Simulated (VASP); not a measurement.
# Lu (P6_3/mmc) in VASP: single point with PBEsol

Aim: the single point of Lu with PBEsol.

Everything below comes from runs of VASP 6.6.1. Logs are shortened: lines on timing, memory, paths and dates and some standing lists are left out, and cuts for length are marked.

## Step 1: The cell of the first run

The structure is hexagonal, space group P6_3/mmc (No. 194). Conventional cell: a = 3.444 Å, b = 3.444 Å, c = 5.348 Å, α = 90.00°, β = 90.00°, γ = 120.00°. Within 4.4 Å of Lu (site symmetry -6m2) lie 12 Lu at 3.33 to 3.44 Å.

## Step 2: Single point, PBEsol

Contents of INCAR:

```
SYSTEM = Lu
PREC = Accurate
ENCUT = 600
EDIFF = 1E-6
ISMEAR = 0
SIGMA = 0.1
LREAL = .FALSE.
LASPH = .TRUE.
NELM = 120
ALGO = Normal
ISIF = 2
LWAVE = .FALSE.
LCHARG = .TRUE.
GGA = PS
LELF = .TRUE.
LVHAR = .TRUE.
NBANDS = 32
GGA_COMPAT = .FALSE.
```

Contents of KPOINTS:

```
regular mesh
0
G
  15 15 8
  0 0 0
```

Contents of POSCAR:

```
Lu
1.0
    3.4439491938      0.0000000028      0.0000000000
   -1.7219745993      2.9825474898      0.0000000000
    0.0000000000      0.0000000000      5.3478783552
Lu
2
Direct
    0.3333333333      0.6666666667      0.2500000000
    0.6666666667      0.3333333333      0.7500000000
```

Potentials or basis: VASP PAW PBE potentials, release 64 (Lu).

Command:

```
$ cat potpaw_PBE.64/Lu/POTCAR > POTCAR
$ mpirun -np 1 vasp_std > vasp.out
```

OUTCAR:

```text
SYSTEM = Lu
   PREC = Accurate
   ENCUT = 600
   EDIFF = 1E-6
   ISMEAR = 0
   LREAL = .FALSE.
   LASPH = .TRUE.
   NELM = 120
   ISIF = 2
   GGA = PS

 ion  position               nearest neighbor table
   1  0.333  0.667  0.250-   2 3.33   2 3.33   2 3.33   2 3.33   2 3.33   2 3.33
   2  0.667  0.333  0.750-   1 3.33   1 3.33   1 3.33   1 3.33   1 3.33   1 3.33

  LATTYP: Found a hexagonal cell.
 ALAT       =     3.4439491938
 C/A-ratio  =     1.5528331152

  Lattice vectors:

 A1 = (   3.4439491938,   0.0000000028,   0.0000000000)
 A2 = (  -1.7219745993,   2.9825474898,   0.0000000000)
 A3 = (   0.0000000000,   0.0000000000,   5.3478783552)

Analysis of symmetry for initial positions (statically):
=====================================================================
 Subroutine PRICEL returns:
 Original cell was already a primitive cell.

 Routine SETGRP: Setting up the symmetry group for a
 hexagonal supercell.

 Subroutine GETGRP returns: Found 24 space group operations
 (whereof 12 operations were pure point group operations)
 out of a pool of 24 trial point group operations.

The static configuration has the point symmetry D_3d.
 The point group associated with its full space group is D_6h.

Analysis of symmetry for dynamics (positions and initial velocities):
=====================================================================
 Subroutine PRICEL returns:
 Original cell was already a primitive cell.

 Routine SETGRP: Setting up the symmetry group for a
 hexagonal supercell.

 Subroutine GETGRP returns: Found 24 space group operations
 (whereof 12 operations were pure point group operations)
 out of a pool of 24 trial point group operations.

The dynamic configuration has the point symmetry D_3d.
 The point group associated with its full space group is D_6h.

 Subroutine INISYM returns: Found 24 space group operations
 (whereof 12 operations are pure point group operations),
 and found     1 'primitive' translations

----------------------------------------------------------------------------------------

                                     Primitive cell

  volume of cell :      54.9320

  direct lattice vectors                    reciprocal lattice vectors
     3.443949194  0.000000003  0.000000000     0.290364330  0.167641924  0.000000000
    -1.721974599  2.982547490  0.000000000    -0.000000000  0.335283848  0.000000000
     0.000000000  0.000000000  5.347878355     0.000000000  0.000000000  0.186990042

  length of vectors
     3.443949194  3.443949194  5.347878355     0.335283848  0.335283848  0.186990042

  position of ions in fractional coordinates (direct lattice)
     0.333333333  0.666666667  0.250000000
     0.666666667  0.333333333  0.750000000

  ion indices of the primitive-cell ions
   primitive index   ion index
                 1           1
                 2           2

----------------------------------------------------------------------------------------

 KPOINTS: regular mesh

Automatic generation of k-mesh.
 Grid dimensions read from file:
 generate k-points for:   15   15    8

 Generating k-lattice:

  Cartesian coordinates                     Fractional coordinates (reciprocal lattice)
     0.019357622  0.011176128  0.000000000     0.066666667  0.000000000  0.000000000
    -0.000000000  0.022352257  0.000000000    -0.000000000  0.066666667  0.000000000
     0.000000000  0.000000000  0.023373755     0.000000000  0.000000000  0.125000000

  Length of vectors
     0.022352257  0.022352257  0.023373755

  Shift w.r.t. Gamma in fractional coordinates (k-lattice)
     0.000000000  0.000000000  0.000000000

 Subroutine IBZKPT returns following result:
 ===========================================

 Found    135 irreducible k-points:

 Following reciprocal coordinates:
            Coordinates               Weight
  0.000000  0.000000  0.000000      1.000000
  0.066667 -0.000000  0.000000      6.000000
  0.133333  0.000000  0.000000      6.000000
  0.200000  0.000000  0.000000      6.000000
  0.266667  0.000000  0.000000      6.000000
  0.333333  0.000000  0.000000      6.000000
[... 16 lines left out ...]
  0.333333  0.200000  0.000000     12.000000
  0.400000  0.200000  0.000000      6.000000
 [... further k-points ...]
   k-points           NKPTS =    135   k-points in BZ     NKDIM =    135   number of bands    NBANDS=     32
   number of dos      NEDOS =    301   number of ions     NIONS =      2
   total plane-waves  NPLWV =  37632
   dimension x,y,z NGX =    28 NGY =   28 NGZ =   48
   dimension x,y,z NGXF=    56 NGYF=   56 NGZF=   96
   ions per type =               2
   NGX,Y,Z   is equivalent  to a cutoff of  13.52, 13.52, 14.92 a.u.
   NGXF,Y,Z  is equivalent  to a cutoff of  27.03, 27.03, 29.84 a.u.
 SYSTEM =  Lu
   PREC   = accura    normal or accurate (medium, high low for compatibility)
   ISTART =      0    job   : 0-new  1-cont  2-samecut
   ICHARG =      2    charge: 1-file 2-atom 10-const
   ISPIN  =      1    spin polarized calculation?
   LNONCOLLINEAR =      F non collinear calculations
   LSORBIT =      F    spin-orbit coupling
   LASPH  =      T    aspherical Exc in radial PAW
   ENCUT  =  600.0 eV  44.10 Ry    6.64 a.u.   6.88  6.88 10.68*2*pi/ulx,y,z
   NELM   =    120;   NELMIN=  2; NELMDL= -5     # of ELM steps
   EDIFF  = 0.1E-05   stopping-criterion for ELM
   LREAL  =      F    real-space projection
   EDIFFG = 0.1E-04   stopping-criterion for IOM
   NSW    =      0    number of steps for IOM
   IBRION =     -1    ionic relax: 0-MD 1-quasi-New 2-CG
   NFREE  =      0    steps in history (QN), initial steepest desc. (CG)
   ISIF   =      2    stress and relaxation
   ISYM   =      2    0-nonsym 1-usesym 2-fastsym
   POTIM  = 0.5000    time-step for ionic-motion
   TEBEG  =    0.0;   TEEND  =   0.0 temperature during run
   PSTRESS=    0.0 pullay stress
   NELECT =      50.0000    total number of electrons
   NUPDOWN=      -1.0000    fix difference up-down
   EMIN   =  10.00;   EMAX   =-10.00  energy-range for DOS
   EFERMI =   0.00;   METHOD = LEGACY
   ISMEAR =     0;   SIGMA  =   0.10  broadening in eV -4-tet -1-fermi 0-gaus
   EFERMI_NEDOS =   21; number of points for ismear=-14 and -15
   IALGO  =     38    algorithm
   IMIX   =      4    mixing-type and parameters
     AMIX     =   0.40;   BMIX     =  1.00
     AMIX_MAG =   1.60;   BMIX_MAG =  1.00
  volume/ion in A,a.u.               =      27.47       185.35
  Fermi-wavevector in a.u.,A,eV,Ry     =   1.586559  2.998162 34.248180  2.517170
  Thomas-Fermi vector in A             =   2.685852
   LORBIT       =      0    0 simple, 1 ext, 2 COOP (PROOUT), +10 PAW based schemes
   GGA     = PS    functional components
   LHFCALC =     F    Hartree Fock is set to
   AEXX    =    0.0000 exact exchange contribution
   IVDW    =     0    specifies the selected vdW correction
   LEPSILON=     F    determine dielectric tensor
   LRPA    =     F    only Hartree local field effects (RPA)
 non-spin polarized calculation
 Gauss-broadening in eV      SIGMA  =   0.10
  energy-cutoff  :      600.00
  volume of cell :       54.93
 maximum number of plane-waves:      1858
 NGX is ok and might be reduce to    28

 number of electron      50.0000000 magnetization

 Free energy of the ion-electron system (eV)
  ---------------------------------------------------
  ext. energy  EPLUGINS =         0.00000000
  ---------------------------------------------------
  free energy    TOTEN  =        -9.91090972 eV

  energy without entropy =       -9.89529976  energy(sigma->0) =       -9.90310474

 E-fermi :   2.2935     XC(G=0): -11.0616

 val. band max:        2.2811609394   @ k =   0.2000   0.2000   0.2500
 cond. band min:       2.3058181363   @ k =   0.3333   0.0667   0.1250
 fundamental gap:      0.0246571969
 Fermi energy:         2.2935330064

 k-point     1 :       0.0000    0.0000    0.0000
  band No.  band energies     occupation
      1     -53.7457      2.00000
      2     -53.6974      2.00000
      3     -24.7665      2.00000
      4     -24.2410      2.00000
      5     -24.2410      2.00000
      6     -24.1353      2.00000
[... 24 lines left out ...]
     31       5.8200      0.00000
     32       5.8200      0.00000

 k-point     2 :       0.0667   -0.0000    0.0000
  band No.  band energies     occupation
      1     -53.7443      2.00000
      2     -53.6970      2.00000
      3     -24.7578      2.00000
      4     -24.2581      2.00000
      5     -24.2471      2.00000
      6     -24.1536      2.00000
[... 24 lines left out ...]
     31       5.6520      0.00000
     32       5.7005      0.00000

 k-point     3 :       0.1333    0.0000    0.0000
  band No.  band energies     occupation
      1     -53.7404      2.00000
      2     -53.6959      2.00000
      3     -24.7323      2.00000
      4     -24.3066      2.00000
      5     -24.2637      2.00000
      6     -24.2045      2.00000
[... 24 lines left out ...]
     31       5.6344      0.00000
     32       5.7226      0.00000

 k-point     4 :       0.2000    0.0000    0.0000
  band No.  band energies     occupation
      1     -53.7346      2.00000
      2     -53.6944      2.00000
      3     -24.6923      2.00000
      4     -24.3782      2.00000
      5     -24.2874      2.00000
      6     -24.2773      2.00000
[... 24 lines left out ...]
     31       6.0757      0.00000
     32       6.2140      0.00000

 k-point     5 :       0.2667    0.0000    0.0000
  band No.  band energies     occupation
      1     -53.7274      2.00000
      2     -53.6930      2.00000
      3     -24.6414      2.00000
      4     -24.4609      2.00000
      5     -24.3580      2.00000
      6     -24.3138      2.00000
[... 584 lines left out ...]
     31       7.2216      0.00000
     32       8.1973      0.00000

 k-point    22 :       0.2667    0.2000    0.0000
  band No.  band energies     occupation
      1     -53.7119      2.00000
      2     -53.6925      2.00000
      3     -24.5503      2.00000
      4     -24.5160      2.00000
      5     -24.4973      2.00000
      6     -24.3709      2.00000
[... 24 lines left out ...]
     31       7.6723      0.00000
     32       8.9570      0.00000

 k-point    23 :       0.3333    0.2000    0.0000
  band No.  band energies     occupation
      1     -53.7067      2.00000
      2     -53.6937      2.00000
      3     -24.5879      2.00000
      4     -24.4946      2.00000
      5     -24.4666      2.00000
      6     -24.4126      2.00000
[... 24 lines left out ...]
     31       7.9635      0.00000
     32       9.0526      0.00000

 k-point    24 :       0.4000    0.2000    0.0000
  band No.  band energies     occupation
      1     -53.7044      2.00000
      2     -53.6945      2.00000
      3     -24.6009      2.00000
      4     -24.4867      2.00000
      5     -24.4425      2.00000
      6     -24.4347      2.00000
[... 24 lines left out ...]
     31       8.1201      0.00000
     32       8.8972      0.00000

 [... further k-points ...]

------------------------ aborting loop because EDIFF is reached ----------------------------------------

  FORCE on cell =-STRESS in cart. coord.  units (eV):
  Direction    XX          YY          ZZ          XY          YZ          ZX
  --------------------------------------------------------------------------------------
  -------------------------------------------------------------------------------------
  Total        0.0516306      0.0516306      0.0570805      0.0000000      0.0000000     -0.0000000
  in kB        1.5058864      1.5058864      1.6648401      0.0000000      0.0000000     -0.0000000
  external PRESSURE =       1.5588710 kB  Pullay stress =       0.0000000 kB

 VOLUME and BASIS-vectors are now :
 -----------------------------------------------------------------------------
  energy-cutoff  :      600.00
  volume of cell :       54.93
      direct lattice vectors                 reciprocal lattice vectors
     3.443949194  0.000000003  0.000000000     0.290364330  0.167641924  0.000000000
    -1.721974599  2.982547490  0.000000000    -0.000000000  0.335283848  0.000000000
     0.000000000  0.000000000  5.347878355     0.000000000  0.000000000  0.186990042

 POSITION                                       TOTAL-FORCE (eV/Angst)
 -----------------------------------------------------------------------------------
     -0.00000      1.98836      1.33697         0.000000      0.000000      0.000000
      1.72197      0.99418      4.01091        -0.000000     -0.000000      0.000000
 -----------------------------------------------------------------------------------
    total drift:                               -0.000000      0.000000     -0.000000

  FREE ENERGIE OF THE ION-ELECTRON SYSTEM (eV)
  ---------------------------------------------------
  free  energy   TOTEN  =        -9.9109097183 eV

  energy  without entropy=       -9.8952997577  energy(sigma->0) =       -9.90310474
```

Wall time 5 min (1 thread of Intel Xeon 8481C, shared host); peak memory 0.37 GiB.

What came out:

| Item | Value |
| --- | --- |
| Free energy | -9.9109 eV |
| Pressure | 0.2 GPa |
| Band gap on the k mesh | zero (bands 25 and 26 overlap by 1.93 eV) |

Levels at points of the mesh, in eV from the Fermi level:
```tsv
k point	band 21	band 22	band 23	band 24	band 25	band 26	band 27	band 28	band 29	band 30
(0.00, 0.00, 0.00)	-4.74	-4.71	-4.71	-2.48	0.94	2.21	2.21	2.73	3.02	3.02
(0.00, 0.00, 0.50)	-4.71	-4.71	-4.39	-4.39	1.27	1.27	2.10	2.10	2.10	2.10
```

Caveat: the PAW data sets were made with another functional, which shifts forces and pressure a little; spin-orbit coupling is left out, which moves the levels of the heavy elements.

The gap in the log of VASP goes by the Fermi energy; the results here count the filled bands.